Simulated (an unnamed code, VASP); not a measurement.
**One calculation of MgO, two programs**

```xyz
4
Lattice="2.9420 0.0000 0.0000 0.0000 2.9420 0.0000 0.0000 0.0000 4.1606" Properties=species:S:1:pos:R:3 pbc="T T T"
Mg    0.0000    0.0000    0.0000
Mg    1.4710    1.4710    2.0803
O     1.4710    1.4710    0.0000
O     0.0000    2.9420    2.0803
```

Alike in both runs: task single point; functional LDA; k mesh 6 × 6 × 4; occupations gaussian, width 0.1 eV; no spin polarisation.

|  | VASP | unnamed code |
| --- | --- | --- |
| version | VASP 6.6.1 | unnamed code |
| potentials or method | VASP PAW LDA potentials, release 64 (Mg_sv, O) | scalar-relativistic, plane waves, PAW |
| plane-wave cutoff (eV) | 840 | 420 |
| valence electrons in the cell | 32 | 32 |

VASP gave:

- gap on the k mesh at the Fermi level (eV): 5.03
- least direct gap on the mesh (eV): 5.03
- pressure (GPa): 0.4

Question: Estimate the unnamed code's values.

Answer: gap on the k mesh at the Fermi level (eV): 5.03; least direct gap on the mesh (eV): 5.03; pressure (GPa): 0.0.

The unnamed code warns that its potentials were made for another functional, while VASP's fit it. LDA's correlation is that of Perdew and Zunger in VASP and of Perdew and Wang (1992) in the unnamed code.

Cost of the runs:

|  | VASP | unnamed code |
| --- | --- | --- |
| wall time | not given | 0.43 s |
| run on | 1 core | 4 threads |
| processor | Intel Xeon Platinum 8259CL (Skylake/Cascade Lake) | Intel Xeon Platinum 8488C (Sapphire Rapids) |
| launch command | `mpirun -np 1 vasp_std > vasp.out` | `dft run input.yaml --threads 4 --pin off --max-ram 12288MiB --backend cpu --events-out ev --progress --plain --runs-dir out` |

Each time is that of a single run on a host shared with other jobs, which can slow it. A run may also have computed things that aren't shown. The unnamed code was a development build.
